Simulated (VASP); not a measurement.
# Ir (Pm-3m) in VASP: a series of runs

Runs on Ir. Level: LDA. Tasks: relaxation of cell and atoms, single point.

All numbers are computed with VASP 6.6.1; they aren't measurements. Logs are shortened: lines on timing, memory, paths and dates and some standing lists are left out, and cuts for length are marked.

### Step 1. The cell of the first run

It takes space group Pm-3m (No. 221, cubic). Conventional cell: a = 2.490 Å, b = 2.490 Å, c = 2.490 Å, α = 90.00°, β = 90.00°, γ = 90.00°. Ir (site symmetry m-3m) has 6 Ir at 2.49 Å within 3.3 Å.

This isn't the form of Ir at room conditions, which is fcc.

### Step 2. Relaxation of cell and atoms, LDA, target pressure 10 GPa, at which the enthalpy is minimised

INCAR reads:

```
SYSTEM = Ir
PREC = Accurate
ENCUT = 500
EDIFF = 1E-7
ISMEAR = 1
SIGMA = 0.05
LREAL = .FALSE.
LASPH = .TRUE.
NELM = 120
ALGO = Normal
ISIF = 3
LWAVE = .FALSE.
LCHARG = .FALSE.
IBRION = 2
NSW = 50
EDIFFG = -0.01
PSTRESS = 100.0
GGA_COMPAT = .FALSE.
NELMIN = 4
```

KPOINTS reads:

```
Automatic mesh
0
G
  17 17 17
  0 0 0
```

POSCAR reads:

```
Ir
1.0
    2.4900000000      0.0000000000      0.0000000000
    0.0000000000      2.4900000000      0.0000000000
    0.0000000000      0.0000000000      2.4900000000
Ir
1
Direct
    0.0000000000      0.0000000000      0.0000000000
```

Potentials or basis: VASP PAW LDA potentials, release 64 (Ir).

Launch:

```sh
> cat potpaw_LDA.64/Ir/POTCAR > POTCAR
> mpirun -np 1 vasp_std > vasp.out
```

OUTCAR:

```text
SYSTEM = Ir
   PREC = Accurate
   ENCUT = 500
   EDIFF = 1E-7
   ISMEAR = 1
   LREAL = .FALSE.
   LASPH = .TRUE.
   NELM = 120
   ISIF = 3
   IBRION = 2
   NSW = 50
   EDIFFG = -0.01
   PSTRESS = 100.0
   NELMIN = 4

 ion  position               nearest neighbor table
   1  0.000  0.000  0.000-

  LATTYP: Found a simple cubic cell.
 ALAT       =     2.4900000000

  Lattice vectors:

 A1 = (   2.4900000000,   0.0000000000,   0.0000000000)
 A2 = (   0.0000000000,   2.4900000000,   0.0000000000)
 A3 = (   0.0000000000,   0.0000000000,   2.4900000000)

Analysis of symmetry for initial positions (statically):
=====================================================================
 Subroutine PRICEL returns:
 Original cell was already a primitive cell.

 Routine SETGRP: Setting up the symmetry group for a
 simple cubic supercell.

 Subroutine GETGRP returns: Found 48 space group operations
 (whereof 48 operations were pure point group operations)
 out of a pool of 48 trial point group operations.

The static configuration has the point symmetry O_h .

Analysis of symmetry for dynamics (positions and initial velocities):
=====================================================================
 Subroutine PRICEL returns:
 Original cell was already a primitive cell.

 Routine SETGRP: Setting up the symmetry group for a
 simple cubic supercell.

 Subroutine GETGRP returns: Found 48 space group operations
 (whereof 48 operations were pure point group operations)
 out of a pool of 48 trial point group operations.

The dynamic configuration has the point symmetry O_h .

 Subroutine INISYM returns: Found 48 space group operations
 (whereof 48 operations are pure point group operations),
 and found     1 'primitive' translations

----------------------------------------------------------------------------------------

                                     Primitive cell

  volume of cell :      15.4382

  direct lattice vectors                    reciprocal lattice vectors
     2.490000000  0.000000000  0.000000000     0.401606426  0.000000000  0.000000000
     0.000000000  2.490000000  0.000000000     0.000000000  0.401606426  0.000000000
     0.000000000  0.000000000  2.490000000     0.000000000  0.000000000  0.401606426

  length of vectors
     2.490000000  2.490000000  2.490000000     0.401606426  0.401606426  0.401606426

  position of ions in fractional coordinates (direct lattice)
     0.000000000  0.000000000  0.000000000

  ion indices of the primitive-cell ions
   primitive index   ion index
                 1           1

----------------------------------------------------------------------------------------

 KPOINTS: Automatic mesh

Automatic generation of k-mesh.
 Grid dimensions read from file:
 generate k-points for:   17   17   17

 Generating k-lattice:

  Cartesian coordinates                     Fractional coordinates (reciprocal lattice)
     0.023623907  0.000000000  0.000000000     0.058823529  0.000000000  0.000000000
     0.000000000  0.023623907  0.000000000     0.000000000  0.058823529  0.000000000
     0.000000000  0.000000000  0.023623907     0.000000000  0.000000000  0.058823529

  Length of vectors
     0.023623907  0.023623907  0.023623907

  Shift w.r.t. Gamma in fractional coordinates (k-lattice)
     0.000000000  0.000000000  0.000000000

 Subroutine IBZKPT returns following result:
 ===========================================

 Found    165 irreducible k-points:

 Following reciprocal coordinates:
            Coordinates               Weight
  0.000000  0.000000  0.000000      1.000000
  0.058824  0.000000  0.000000      6.000000
  0.117647  0.000000  0.000000      6.000000
  0.176471  0.000000  0.000000      6.000000
  0.235294  0.000000  0.000000      6.000000
  0.294118  0.000000  0.000000      6.000000
[... 16 lines left out ...]
  0.411765  0.117647  0.000000     24.000000
  0.470588  0.117647  0.000000     24.000000
 [... further k-points ...]
   k-points           NKPTS =    165   k-points in BZ     NKDIM =    165   number of bands    NBANDS=      8
   number of dos      NEDOS =    301   number of ions     NIONS =      1
   total plane-waves  NPLWV =   5832
   dimension x,y,z NGX =    18 NGY =   18 NGZ =   18
   dimension x,y,z NGXF=    36 NGYF=   36 NGZF=   36
   ions per type =               1
   NGX,Y,Z   is equivalent  to a cutoff of  12.02, 12.02, 12.02 a.u.
   NGXF,Y,Z  is equivalent  to a cutoff of  24.04, 24.04, 24.04 a.u.
 SYSTEM =  Ir
   PREC   = accura    normal or accurate (medium, high low for compatibility)
   ISTART =      0    job   : 0-new  1-cont  2-samecut
   ICHARG =      2    charge: 1-file 2-atom 10-const
   ISPIN  =      1    spin polarized calculation?
   LNONCOLLINEAR =      F non collinear calculations
   LSORBIT =      F    spin-orbit coupling
   LASPH  =      T    aspherical Exc in radial PAW
   ENCUT  =  500.0 eV  36.75 Ry    6.06 a.u.   4.54  4.54  4.54*2*pi/ulx,y,z
   NELM   =    120;   NELMIN=  4; NELMDL= -5     # of ELM steps
   EDIFF  = 0.1E-06   stopping-criterion for ELM
   LREAL  =      F    real-space projection
   EDIFFG = -.1E-01   stopping-criterion for IOM
   NSW    =     50    number of steps for IOM
   IBRION =      2    ionic relax: 0-MD 1-quasi-New 2-CG
   NFREE  =      1    steps in history (QN), initial steepest desc. (CG)
   ISIF   =      3    stress and relaxation
   ISYM   =      2    0-nonsym 1-usesym 2-fastsym
   POTIM  = 0.5000    time-step for ionic-motion
   TEBEG  =    0.0;   TEEND  =   0.0 temperature during run
   PSTRESS=  100.0 pullay stress
   NELECT =       9.0000    total number of electrons
   NUPDOWN=      -1.0000    fix difference up-down
   EMIN   =  10.00;   EMAX   =-10.00  energy-range for DOS
   EFERMI =   0.00;   METHOD = LEGACY
   ISMEAR =     1;   SIGMA  =   0.05  broadening in eV -4-tet -1-fermi 0-gaus
   EFERMI_NEDOS =   21; number of points for ismear=-14 and -15
   IALGO  =     38    algorithm
   IMIX   =      4    mixing-type and parameters
     AMIX     =   0.40;   BMIX     =  1.00
     AMIX_MAG =   1.60;   BMIX_MAG =  1.00
  volume/ion in A,a.u.               =      15.44       104.18
  Fermi-wavevector in a.u.,A,eV,Ry     =   1.367591  2.584373 25.447056  1.870306
  Thomas-Fermi vector in A             =   2.493630
   LORBIT       =      0    0 simple, 1 ext, 2 COOP (PROOUT), +10 PAW based schemes
   GGA     = CA    functional components
   LHFCALC =     F    Hartree Fock is set to
   AEXX    =    0.0000 exact exchange contribution
   IVDW    =     0    specifies the selected vdW correction
   LEPSILON=     F    determine dielectric tensor
   LRPA    =     F    only Hartree local field effects (RPA)
 conjugate gradient relaxation of ions
 non-spin polarized calculation
 Methfessel and Paxton  Order N= 1 SIGMA  =   0.05
  energy-cutoff  :      500.00
  volume of cell :       15.44
 maximum number of plane-waves:       405
   NGX =  9   NGY =  9   NGZ =  9

--------------------------------------- Ionic step        1  -------------------------------------------

 number of electron       9.0000002 magnetization

 Free energy of the ion-electron system (eV)
  ---------------------------------------------------
  ext. energy  EPLUGINS =         0.00000000
  ---------------------------------------------------
  free energy    TOTEN  =        -9.21301956 eV

  energy without entropy =       -9.21296772  energy(sigma->0) =       -9.21300228

------------------------ aborting loop because EDIFF is reached ----------------------------------------

  FORCE on cell =-STRESS in cart. coord.  units (eV):
  Direction    XX          YY          ZZ          XY          YZ          ZX
  --------------------------------------------------------------------------------------
  -------------------------------------------------------------------------------------
  Total        1.4974127      1.4974127      1.4974127      0.0000000      0.0000000      0.0000000
  in kB      155.4010907    155.4010907    155.4010907      0.0000000      0.0000000      0.0000000
  external PRESSURE =      55.4010907 kB  Pullay stress =     100.0000000 kB

 VOLUME and BASIS-vectors are now :
 -----------------------------------------------------------------------------
  energy-cutoff  :      500.00
  volume of cell :       15.44
      direct lattice vectors                 reciprocal lattice vectors
     2.490000000  0.000000000  0.000000000     0.401606426  0.000000000  0.000000000
     0.000000000  2.490000000  0.000000000     0.000000000  0.401606426  0.000000000
     0.000000000  0.000000000  2.490000000     0.000000000  0.000000000  0.401606426
[... 81 lines left out ...]
  FREE ENERGIE OF THE ION-ELECTRON SYSTEM (eV)
  ---------------------------------------------------
  free  energy   TOTEN  =        -9.2329469933 eV

  energy  without entropy=       -9.2328915809  energy(sigma->0) =       -9.23292852

  enthalpy is  TOTEN    =        -8.2536140005 eV   P V=        0.9793329929

--------------------------------------- Ionic step        4  -------------------------------------------

 number of electron       9.0000002 magnetization

 Free energy of the ion-electron system (eV)
  ---------------------------------------------------
  ext. energy  EPLUGINS =         0.00000000
  ---------------------------------------------------
  free energy    TOTEN  =        -9.23251894 eV

  energy without entropy =       -9.23246360  energy(sigma->0) =       -9.23250050

 E-fermi :   8.4660     XC(G=0): -13.3889

 val. band max:        8.4659896401   @ k =   0.3529   0.3529   0.1176
 cond. band min:       8.4833916672   @ k =   0.3529   0.2353   0.0588
 fundamental gap:      0.0174020272
 Fermi energy:         8.4659987253

 k-point     1 :       0.0000    0.0000    0.0000
  band No.  band energies     occupation
      1      -1.3236      2.00000
      2       1.8265      2.00000
      3       1.8265      2.00000
      4       9.9918      0.00000
      5       9.9918      0.00000
      6       9.9918      0.00000
      7      24.5675      0.00000
      8      24.5675      0.00000

 k-point     2 :       0.0588    0.0000    0.0000
  band No.  band energies     occupation
      1      -1.2072      2.00000
      2       1.8515      2.00000
      3       1.9439      2.00000
      4       9.8521      0.00000
      5       9.8521      0.00000
      6      10.0023      0.00000
      7      23.8253      0.00000
      8      24.7918      0.00000
[... 221 lines left out ...]
 k-point    23 :       0.4118    0.1176    0.0000
  band No.  band energies     occupation
      1       1.9527      2.00000
      2       3.0443      2.00000
      3       5.1725      2.00000
      4       7.1038      2.00000
      5       8.4293      1.94229
      6       9.8297      0.00000
      7      15.7163      0.00000
      8      25.6380      0.00000

 k-point    24 :       0.4706    0.1176    0.0000
  band No.  band energies     occupation
      1       2.1598      2.00000
      2       3.1435      2.00000
      3       5.0324      2.00000
      4       6.9379      2.00000
      5       9.0300     -0.00000
      6       9.8549      0.00000
      7      15.1480      0.00000
      8      25.4123      0.00000

 [... further k-points ...]

------------------------ aborting loop because EDIFF is reached ----------------------------------------

  FORCE on cell =-STRESS in cart. coord.  units (eV):
  Direction    XX          YY          ZZ          XY          YZ          ZX
  --------------------------------------------------------------------------------------
  -------------------------------------------------------------------------------------
  Total        0.9781160      0.9781160      0.9781160     -0.0000000     -0.0000000     -0.0000000
  in kB       99.9197512     99.9197512     99.9197512     -0.0000000     -0.0000000     -0.0000000
  external PRESSURE =      -0.0802488 kB  Pullay stress =     100.0000000 kB

 VOLUME and BASIS-vectors are now :
 -----------------------------------------------------------------------------
  energy-cutoff  :      500.00
  volume of cell :       15.68
      direct lattice vectors                 reciprocal lattice vectors
     2.503128811  0.000000000  0.000000000     0.399500016 -0.000000000 -0.000000000
     0.000000000  2.503128811 -0.000000000    -0.000000000  0.399500016  0.000000000
     0.000000000  0.000000000  2.503128811    -0.000000000  0.000000000  0.399500016

 POSITION                                       TOTAL-FORCE (eV/Angst)
 -----------------------------------------------------------------------------------
      0.00000      0.00000      0.00000         0.000000      0.000000      0.000000
 -----------------------------------------------------------------------------------
    total drift:                               -0.000000      0.000000      0.000000

  FREE ENERGIE OF THE ION-ELECTRON SYSTEM (eV)
  ---------------------------------------------------
  free  energy   TOTEN  =        -9.2325189427 eV

  energy  without entropy=       -9.2324636001  energy(sigma->0) =       -9.23250050

  enthalpy is  TOTEN    =        -8.2536173966 eV   P V=        0.9789015461

 reached required accuracy - stopping structural energy minimisation
```

It took 42 s on 1 thread of Intel Xeon 8481C, shared host; peak memory 0.13 GiB.

Results:

```
Free energy                                                : -9.2325 eV
Relaxed volume                                             : 15.68 Å³/atom
Relaxed cell                                               : a = 2.503 Å, b = 2.503 Å, c = 2.503 Å, α = 90.00°, β = 90.00°, γ = 90.00°
Space group after relaxing (to 0.1 Å)                      : Pm-3m (No. 221)
Energy change on relaxing (the run minimises the enthalpy) : -19.5 meV/atom
Ionic steps                                                : 4
Pressure after relaxing                                    : 10.0 GPa
Band gap on the k mesh                                     : zero (an odd number of electrons rules out a gap without spin polarisation)
```

The path:
```csv
step,energy change (eV),largest force (eV/Å),pressure (GPa),volume (Å³)
1,0.0000,0.0000,15.54,15.44
2,-0.0232,0.0000,-7.74,16.66
3,-0.0199,0.0000,9.85,15.69
4,-0.0195,0.0000,9.99,15.68
```

Final structure:
```yaml
crystal:
  lattice:
    - [2.50313, 0.00000, 0.00000]
    - [0.00000, 2.50313, 0.00000]
    - [0.00000, 0.00000, 2.50313]
  atoms:
    - { symbol: Ir, position: [0.00000, 0.00000, 0.00000] }
```

Caveat: the cell is relaxed towards a set pressure, so the run minimises the enthalpy, not the energy; spin-orbit coupling is left out, which moves the levels of the heavy elements.

### Step 3. Single point, LDA

This run uses another cell than the first one, of 15.61 Å³/atom.

INCAR reads:

```
SYSTEM = Ir
PREC     = Accurate       ! precision mode
ENCUT    = 500            ! plane-wave cutoff, eV
EDIFF    = 1E-6           ! SCF threshold, eV
ISMEAR   = 1              ! smearing method
SIGMA    = 0.05           ! smearing width, eV
LREAL    = .FALSE.        ! projectors in reciprocal space
LASPH    = .TRUE.         ! aspherical terms in the spheres
NELM     = 120            ! most SCF steps
ALGO     = Normal         ! electronic algorithm
ISIF     = 2              ! what is computed and relaxed
LWAVE    = .FALSE.        ! write WAVECAR
LCHARG   = .FALSE.        ! write CHGCAR
GGA      = CA             ! functional
NBANDS   = 10             ! bands
GGA_COMPAT= .FALSE.
```

KPOINTS is that of step 2.

POSCAR reads:

```
Ir
1.0
    2.4990918242      0.0000000000      0.0000000000
    0.0000000000      2.4990918242      0.0000000000
    0.0000000000      0.0000000000      2.4990918242
Ir
1
Direct
    0.0000000000      0.0000000000      0.0000000000
```

Potentials or basis: VASP PAW LDA potentials, release 64 (Ir).

Launch:

```sh
> cat potpaw_LDA.64/Ir/POTCAR > POTCAR
> mpirun -np 1 vasp_std > vasp.out
```

Wall time 12 s (1 thread of Intel Xeon 8481C, shared host); peak memory 0.14 GiB.

Results (log left out):

```yaml
Free_energy: -9.2275 eV
Pressure: 11.7 GPa
Band_gap_on_the_k_mesh: zero (an odd number of electrons rules out a gap without spin polarisation)
```

Levels at points of the mesh, in eV from the Fermi level:
```tsv
k point	band 3	band 4	band 5	band 6	band 7	band 8
(0.00, 0.00, 0.00)	-6.68	1.54	1.54	1.54	16.13	16.13
```

Caveat: the cell stands under pressure; spin-orbit coupling is left out, which moves the levels of the heavy elements.
